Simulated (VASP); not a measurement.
# Ca4YB4 (C2/m) in VASP: further runs

The runs below take Ca4YB4 through single point, with PBE.

All numbers are computed with VASP 6.6.1; they aren't measurements. Logs are shortened: lines on timing, memory, paths and dates and some standing lists are left out, and cuts for length are marked.

## (1) The cell of the first run

The structure is monoclinic, space group C2/m (No. 12). Conventional cell: a = 11.342 Å, b = 5.173 Å, c = 6.230 Å, α = 90.00°, β = 91.85°, γ = 90.00°. Ca (site symmetry m) has 5 B at 2.83 to 2.91 Å and 5 Ca at 2.84 to 3.52 Å and 2 Y at 3.54 Å within 3.7 Å. Within 3.7 Å of Ca (site symmetry m) lie 5 Ca at 2.84 to 3.52 Å and 5 B at 2.84 to 3.02 Å and 2 Y at 3.58 Å. Y (site symmetry 2/m) has 8 B at 3.22 to 3.55 Å and 12 Ca at 3.54 to 4.35 Å within 4.4 Å. B (site symmetry m) has 2 B at 1.68 Å within 2.2 Å. B (site symmetry 2) has 3 B at 1.66 to 1.68 Å within 2.2 Å.

## (2) Single point, PBE

INCAR

```
PREC = Accurate
ENCUT = 520
EDIFF = 1E-7
ISMEAR = 0
SIGMA = 0.1
LREAL = False
LASPH = True
NELM = 80
ALGO = Fast
ISIF = 2
LWAVE = False
LCHARG = False
GGA = PE
NBANDS = 42
```

KPOINTS

```
regular mesh
0
Gamma
  4 4 4
```

POSCAR

```
Ca4YB4
1.0
    5.6708369624     -2.5864173409      0.0000000000
    5.6708369624      2.5864173409      0.0000000000
   -0.2010548258      0.0000000000      6.2265482983
Ca Y B
4 1 4
Direct
    0.3469626147      0.3469626147      0.2209490730
    0.6530373853      0.6530373853      0.7790509270
    0.3428100170      0.3428100170      0.7652569940
    0.6571899830      0.6571899830      0.2347430060
    0.0000000000      0.0000000000      0.5000000000
    0.8717493355      0.8717493355      0.0121506401
    0.1282506645      0.1282506645      0.9878493599
    0.1604698210      0.8395301790      0.0000000000
    0.8395301790      0.1604698210      0.0000000000
```

Potentials or basis: VASP PAW PBE potentials, release 64 (Ca_sv, Y_sv, B).

The run is started by

```bash
$ cat potpaw_PBE.64/Ca_sv/POTCAR potpaw_PBE.64/Y_sv/POTCAR potpaw_PBE.64/B/POTCAR > POTCAR
$ mpirun -np 1 vasp_std > vasp.out
```

OUTCAR:

```text
PREC = Accurate
   ENCUT = 520
   EDIFF = 1E-7
   ISMEAR = 0
   LREAL = False
   LASPH = True
   NELM = 80
   ISIF = 2
   GGA = PE

 ion  position               nearest neighbor table
   1  0.347  0.347  0.221-   3 2.84   5 3.54   5 3.54
   2  0.653  0.653  0.779-   4 2.84   5 3.54   5 3.54
   3  0.343  0.343  0.765-   1 2.84   5 3.58   5 3.58
   4  0.657  0.657  0.235-   2 2.84   5 3.58   5 3.58
   5  0.000  0.000  0.500-   8 3.22   9 3.22   8 3.22   9 3.22   2 3.54   2 3.54   1 3.54   1 3.54
                             4 3.58   3 3.58   4 3.58   3 3.58
   6  0.872  0.872  0.012-   8 1.68   9 1.68
   7  0.128  0.128  0.988-   8 1.68   9 1.68
   8  0.160  0.840  0.000-   9 1.66   7 1.68   6 1.68   5 3.22   5 3.22
   9  0.840  0.160  0.000-   8 1.66   7 1.68   6 1.68   5 3.22   5 3.22

  LATTYP: Found a base centered monoclinic cell.
 ALAT       =    11.3416739248
 B/A-ratio  =     0.4560909365
 C/A-ratio  =     0.5492834230
 COS(beta)  =    -0.0322731125

  Lattice vectors:

 A1 = (   5.6708369624,  -2.5864173409,   0.0000000000)
 A2 = (   5.6708369624,   2.5864173409,   0.0000000000)
 A3 = (  -0.2010548258,   0.0000000000,   6.2265482983)

Analysis of symmetry for initial positions (statically):
=====================================================================
 Subroutine PRICEL returns:
 Original cell was already a primitive cell.

 Routine SETGRP: Setting up the symmetry group for a
 base centered monoclinic supercell.

 Subroutine GETGRP returns: Found  4 space group operations
 (whereof  4 operations were pure point group operations)
 out of a pool of  4 trial point group operations.

The static configuration has the point symmetry C_2h.

Analysis of symmetry for dynamics (positions and initial velocities):
=====================================================================
 Subroutine PRICEL returns:
 Original cell was already a primitive cell.

 Routine SETGRP: Setting up the symmetry group for a
 base centered monoclinic supercell.

 Subroutine GETGRP returns: Found  4 space group operations
 (whereof  4 operations were pure point group operations)
 out of a pool of  4 trial point group operations.

The dynamic configuration has the point symmetry C_2h.

 Subroutine INISYM returns: Found  4 space group operations
 (whereof  4 operations are pure point group operations),
 and found     1 'primitive' translations

[... 113 lines left out ...]
   ISIF   =      2    stress and relaxation
   ISYM   =      2    0-nonsym 1-usesym 2-fastsym
   POTIM  = 0.5000    time-step for ionic-motion
   TEBEG  =    0.0;   TEEND  =   0.0 temperature during run
   PSTRESS=    0.0 pullay stress
   NELECT =      63.0000    total number of electrons
   NUPDOWN=      -1.0000    fix difference up-down
   EMIN   =  10.00;   EMAX   =-10.00  energy-range for DOS
   EFERMI =   0.00;   METHOD = LEGACY
   ISMEAR =     0;   SIGMA  =   0.10  broadening in eV -4-tet -1-fermi 0-gaus
   EFERMI_NEDOS =   21; number of points for ismear=-14 and -15
   IALGO  =     68    algorithm
   IMIX   =      4    mixing-type and parameters
     AMIX     =   0.40;   BMIX     =  1.00
     AMIX_MAG =   1.60;   BMIX_MAG =  1.00
  volume/ion in A,a.u.               =      20.29       136.95
  Fermi-wavevector in a.u.,A,eV,Ry     =   1.148102  2.169599 17.934373  1.318139
  Thomas-Fermi vector in A             =   2.284779
   LORBIT       =      0    0 simple, 1 ext, 2 COOP (PROOUT), +10 PAW based schemes
   GGA     = PE    functional components
   LHFCALC =     F    Hartree Fock is set to
   AEXX    =    0.0000 exact exchange contribution
   IVDW    =     0    specifies the selected vdW correction
   LEPSILON=     F    determine dielectric tensor
   LRPA    =     F    only Hartree local field effects (RPA)
 non-spin polarized calculation
 RMM-DIIS sequential band-by-band and
 Gauss-broadening in eV      SIGMA  =   0.10
  energy-cutoff  :      520.00
  volume of cell :      182.65
 maximum number of plane-waves:      4938
 NGX is ok and might be reduce to    48

 number of electron      62.9999999 magnetization

 Free energy of the ion-electron system (eV)
  ---------------------------------------------------
  ext. energy  EPLUGINS =         0.00000000
  ---------------------------------------------------
  free energy    TOTEN  =       -40.28446766 eV

  energy without entropy =      -40.25806154  energy(sigma->0) =      -40.27126460

 E-fermi :   3.4725     XC(G=0):  -9.4344

 val. band max:        3.4433153489   @ k =  -0.2500  -0.0000   0.2500
 cond. band min:       3.4828808660   @ k =   0.5000   0.2500   0.2500
 fundamental gap:      0.0395655171
 Fermi energy:         3.4724989283

 k-point     1 :       0.0000    0.0000    0.0000
  band No.  band energies     occupation
      1     -39.8478      2.00000
      2     -37.5099      2.00000
      3     -37.4792      2.00000
      4     -37.3561      2.00000
      5     -37.3285      2.00000
      6     -19.8356      2.00000
[... 1069 lines left out ...]
     41       6.6036      0.00000
     42       6.6696      0.00000

------------------------ aborting loop because EDIFF is reached ----------------------------------------

  FORCE on cell =-STRESS in cart. coord.  units (eV):
  Direction    XX          YY          ZZ          XY          YZ          ZX
  --------------------------------------------------------------------------------------
  -------------------------------------------------------------------------------------
  Total        0.6580536      0.3336745      0.1607919      0.0000000      0.0000000     -0.0921490
  in kB        5.7722979      2.9269176      1.4104304      0.0000000      0.0000000     -0.8083106
  external PRESSURE =       3.3698819 kB  Pullay stress =       0.0000000 kB

 VOLUME and BASIS-vectors are now :
 -----------------------------------------------------------------------------
  energy-cutoff  :      520.00
  volume of cell :      182.65
      direct lattice vectors                 reciprocal lattice vectors
     5.670836962 -2.586417341  0.000000000     0.088170406 -0.193317603  0.002847016
     5.670836962  2.586417341  0.000000000     0.088170406  0.193317603  0.002847016
    -0.201054826  0.000000000  6.226548298     0.000000000  0.000000000  0.160602625

 POSITION                                       TOTAL-FORCE (eV/Angst)
 -----------------------------------------------------------------------------------
      3.89071      0.00000      1.37575         0.021210      0.000000      0.032163
      7.24991      0.00000      4.85080        -0.021210      0.000000     -0.032163
      3.73418      0.00000      4.76491         0.008467      0.000000     -0.029686
      7.40644      0.00000      1.46164        -0.008467      0.000000      0.029686
     -0.10053      0.00000      3.11327        -0.000000      0.000000      0.000000
      9.88465      0.00000      0.07566        -0.037547      0.000000      0.034867
      1.25597      0.00000      6.15089         0.037547      0.000000     -0.034867
      5.67084      1.75633      0.00000        -0.000000     -0.109518     -0.000000
      5.67084     -1.75633      0.00000        -0.000000      0.109518      0.000000
 -----------------------------------------------------------------------------------
    total drift:                                0.000000      0.000000     -0.000000

  FREE ENERGIE OF THE ION-ELECTRON SYSTEM (eV)
  ---------------------------------------------------
  free  energy   TOTEN  =       -40.2844676583 eV

  energy  without entropy=      -40.2580615412  energy(sigma->0) =      -40.27126460
```

OSZICAR:

```text
N       E                     dE             d eps       ncg     rms          rms(c)
DAV:   1     0.555448660862E+03    0.55545E+03   -0.29955E+04  2016   0.141E+03
DAV:   2    -0.776760692738E+01   -0.56322E+03   -0.54942E+03  2164   0.415E+02
DAV:   3    -0.458654156754E+02   -0.38098E+02   -0.37092E+02  3088   0.846E+01
[... 13 lines left out ...]
RMM:  73    -0.402844747512E+02    0.48224E-05   -0.39068E-06  2622   0.500E-03    0.838E-02
RMM:  74    -0.402844722564E+02    0.24948E-05   -0.26974E-06  2425   0.396E-03    0.798E-02
RMM:  75    -0.402844706125E+02    0.16439E-05   -0.16978E-06  2218   0.293E-03    0.777E-02
RMM:  76    -0.402844676620E+02    0.29505E-05   -0.20363E-06  2458   0.369E-03    0.738E-02
RMM:  77    -0.402844676583E+02    0.37253E-08   -0.74995E-07  1884   0.215E-03
   1 F= -.40284468E+02 E0= -.40271265E+02  d E =-.264061E-01
```

Wall time 16 min (1 thread of AMD EPYC 9R45 (Zen 5), shared host); peak memory 0.41 GiB.

Results:

| Quantity | Value |
| --- | --- |
| Free energy | -40.2845 eV |
| Pressure | 0.3 GPa |
| Largest force | 0.110 eV/Å |
| Band gap on the k mesh | zero (an odd number of electrons rules out a gap without spin polarisation) |

Forces in eV/Å, atoms in the order of the input:
```
Ca   0.021  0.000  0.032
Ca  -0.021  0.000 -0.032
Ca   0.008  0.000 -0.030
Ca  -0.008  0.000  0.030
Y    0.000  0.000  0.000
B   -0.038  0.000  0.035
B    0.038  0.000 -0.035
B    0.000 -0.110  0.000
B    0.000  0.110  0.000
```

Caveat: an odd number of electrons without spin polarisation forces a metal; a magnetic or distorted state may lie lower.

## (3) Single point, PBE

This run uses another cell than the first one, of 20.35 Å³/atom.

INCAR

```
ALGO = Fast ; EDIFF = 1E-6
ENCUT = 520 ; GGA = PE
ISIF = 2 ; ISMEAR = 0
LASPH = T ; LCHARG = F
LREAL = F ; LWAVE = F
NBANDS = 42 ; NELM = 80
PREC = Accurate ; SIGMA = 0.1
```

KPOINTS

```
k-points
0
Gamma
  4 4 4
```

POSCAR

```
Ca4YB4
1.0
    5.6963050416     -2.5828835190     -0.0164217796
    5.6963050416      2.5828835190     -0.0164217796
   -0.2199888006      0.0000000000      6.2260120596
Ca Y B
4 1 4
Direct
    0.3477188200      0.3477188200      0.2207846910
    0.6522811800      0.6522811800      0.7792153090
    0.3422900979      0.3422900979      0.7646281687
    0.6577099021      0.6577099021      0.2353718313
    0.0000000000      0.0000000000      0.5000000000
    0.8724095124      0.8724095124      0.0148304553
    0.1275904876      0.1275904876      0.9851695447
    0.1610521225      0.8389478775      0.0000000000
    0.8389478775      0.1610521225      0.0000000000
```

Potentials or basis: VASP PAW PBE potentials, release 64 (Ca_sv, Y_sv, B).

The run is started by

```bash
$ cat potpaw_PBE.64/Ca_sv/POTCAR potpaw_PBE.64/Y_sv/POTCAR potpaw_PBE.64/B/POTCAR > POTCAR
$ mpirun -np 1 vasp_std > vasp.out
```

Run time: 13 min. Hardware: 1 thread of AMD EPYC 9R45 (Zen 5), shared host; peak memory 0.41 GiB.

The run converged. Its results:

```
Free energy            : -40.2877 eV
Pressure               : 0.1 GPa
Largest force          : 0.044 eV/Å
Band gap on the k mesh : zero (an odd number of electrons rules out a gap without spin polarisation)
```

Forces on the atoms (eV/Å):
```
Ca   0.005  0.000  0.005
Ca  -0.005  0.000 -0.005
Ca   0.001  0.000 -0.019
Ca  -0.001  0.000  0.019
Y    0.000  0.000  0.000
B   -0.034  0.000  0.029
B    0.034  0.000 -0.029
B    0.000 -0.041  0.000
B    0.000  0.041  0.000
```

Stress tensor (GPa, compression positive):
```
 0.03  0.00 -0.11
 0.00  0.10  0.00
-0.11  0.00  0.12
```

Levels at points of the mesh, in eV from the Fermi level:
```tsv
k point	band 29	band 30	band 31	band 32	band 33	band 34
(0.00, 0.00, 0.00)	-1.03	-0.69	-0.54	-0.08	0.25	0.93
(0.50, 0.00, 0.00)	-0.98	-0.77	-0.44	-0.35	0.18	0.44
(0.50, 0.50, 0.00)	-1.64	-1.44	-0.76	-0.05	0.35	0.84
(0.00, 0.00, 0.50)	-0.77	-0.71	-0.48	0.34	0.88	1.29
(0.50, 0.00, 0.50)	-1.05	-0.52	-0.29	0.30	0.73	1.00
(0.50, 0.50, 0.50)	-1.98	-1.41	0.08	0.18	0.87	0.91
```

Caveat: an odd number of electrons without spin polarisation forces a metal; a magnetic or distorted state may lie lower.

The gap in the log of VASP goes by the Fermi energy; the results here count the filled bands.